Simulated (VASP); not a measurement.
Write the native input for VASP 6.6.1 that does the following.

| Quantity | Value |
| --- | --- |
| Task | single point |
| Functional | PBEsol |
| Potentials or basis | VASP PAW PBE potentials, release 64 (Mg, O) |
| Cutoff | 600 eV |
| k mesh | 8 × 8 × 8 |
| Occupations | gaussian, width 0.02 eV |
| Spin | no spin polarisation |
| Dipole correction | no |
| Further INCAR settings | ALGO = Normal; EDIFF = 1e-06; NBANDS = 11 |

The structure of MgO lies in POSCAR:

```
MgO
1.0
    0.0000000000      2.0863042994      2.1214144402
    2.0863042994      0.0000000000      2.1214144402
    2.0863042994      2.0863042994      0.0000000000
Mg O
1 1
Direct
    0.0000000000      0.0000000000      0.0000000000
    0.5000000000      0.5000000000      0.5000000000
```

This cell differs from its parent crystal: strained cell.

The input as run:

INCAR

```
SYSTEM = MgO
ALGO     = Normal         ! electronic algorithm
EDIFF    = 1E-6           ! SCF threshold, eV
ENCUT    = 600            ! plane-wave cutoff, eV
GGA      = PS             ! functional
GGA_COMPAT= .FALSE.      
ISIF     = 2              ! what is computed and relaxed
ISMEAR   = 0              ! smearing method
LASPH    = .TRUE.         ! aspherical terms in the spheres
LCHARG   = .FALSE.        ! write CHGCAR
LREAL    = .FALSE.        ! projectors in reciprocal space
LWAVE    = .FALSE.        ! write WAVECAR
NBANDS   = 11             ! bands
NELM     = 120            ! most SCF steps
PREC     = Accurate       ! precision mode
SIGMA    = 0.02           ! smearing width, eV
```

KPOINTS

```
k-points
0
G
  8 8 8
  0 0 0
```

Potentials or basis: VASP PAW PBE potentials, release 64 (Mg, O).

Launch:

```console
$ cat potpaw_PBE.64/Mg/POTCAR potpaw_PBE.64/O/POTCAR > POTCAR
$ mpirun -np 1 vasp_std > vasp.out
```

It gave:

| Property | Result |
| --- | --- |
| Pressure | 1.5 GPa |
| Band gap on the k mesh | 4.72 eV |

Caveat: the cell differs from its parent crystal (strained cell); the PAW data sets were made with another functional, which shifts forces and pressure a little.

Run time: 12 s on 1 thread of Intel(R) Xeon(R) Processor (Emerald Rapids), with other jobs on the host, peak memory 0.15 GiB.
